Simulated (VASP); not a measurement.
CmC: single point with r2SCAN

Crystal: CmC.

```xyz
2
Lattice="3.4834 0.0000 0.0000 -1.7417 3.0168 0.0000 0.0000 0.0000 3.1818" Properties=species:S:1:pos:R:3 pbc="T T T"
Cm    0.0000    0.0000    0.0000
C     1.7417    1.0056    1.5909
```

| Item | Value |
| --- | --- |
| Program | VASP 6.6.1 |
| Task | single point |
| Functional | r2SCAN |
| Potentials or basis | VASP PAW PBE potentials, release 64 (Cm, C) |
| Cutoff | 520 eV |
| k mesh | 12 × 12 × 10 |
| Occupations | gaussian, width 0.05 eV |
| Spin | collinear spin |
| Starting moments | [6.99, 0.0] μB |
| Dipole correction | no |
| Further INCAR settings | ALGO = Normal; EDIFF = 1e-06; NBANDS = 22 |

```
Pressure                                              : -1.0 GPa
Band gap on the k mesh                                : zero (filled and empty bands overlap)
Net moment                                            : 6.02 μB per cell
Site moments                                          : Cm +6.34; C -0.51 μB
Valence electrons inside the program's atomic spheres : Cm 16.42; C 2.28
```

Stress tensor (GPa, compression positive):
```
-1.01  0.00  0.00
 0.00 -1.01  0.00
 0.00  0.00 -0.88
```

Levels at points of the mesh, in eV from the Fermi level:
Spin up:
```
           k point  band 12  band 13  band 14  band 15  band 16  band 17
(0.00, 0.00, 0.00)    -2.21    -0.86    -0.70    -0.70     2.71     4.66
(0.50, 0.00, 0.00)    -2.32    -2.17    -0.22     0.20     1.86     6.69
(0.00, 0.00, 0.50)    -2.21    -2.20     0.70     0.70     2.93     2.93
(0.50, 0.00, 0.50)    -2.32    -2.22    -1.42    -0.40     3.39     7.67
```
Spin down:
```
           k point  band 6  band 7  band 8  band 9  band 10  band 11
(0.00, 0.00, 0.00)   -1.51   -1.51    0.07    0.82     1.38     2.55
(0.50, 0.00, 0.00)   -3.66   -1.24   -0.64    1.13     2.27     2.31
(0.00, 0.00, 0.50)   -4.71   -1.50   -1.50    1.79     2.33     3.20
(0.50, 0.00, 0.50)   -2.80   -2.37   -2.05    2.46     2.50     2.61
```

Wall time 6.6 min on 1 thread of Intel(R) Xeon(R) Platinum 8488C (Sapphire Rapids) (shared host), peak memory 0.3 GiB.

Caveat: the magnetic or orbital state may not be the lowest; the PAW data sets were made with another functional, which shifts forces and pressure a little; spin-orbit coupling is left out, which moves the levels of the heavy elements.
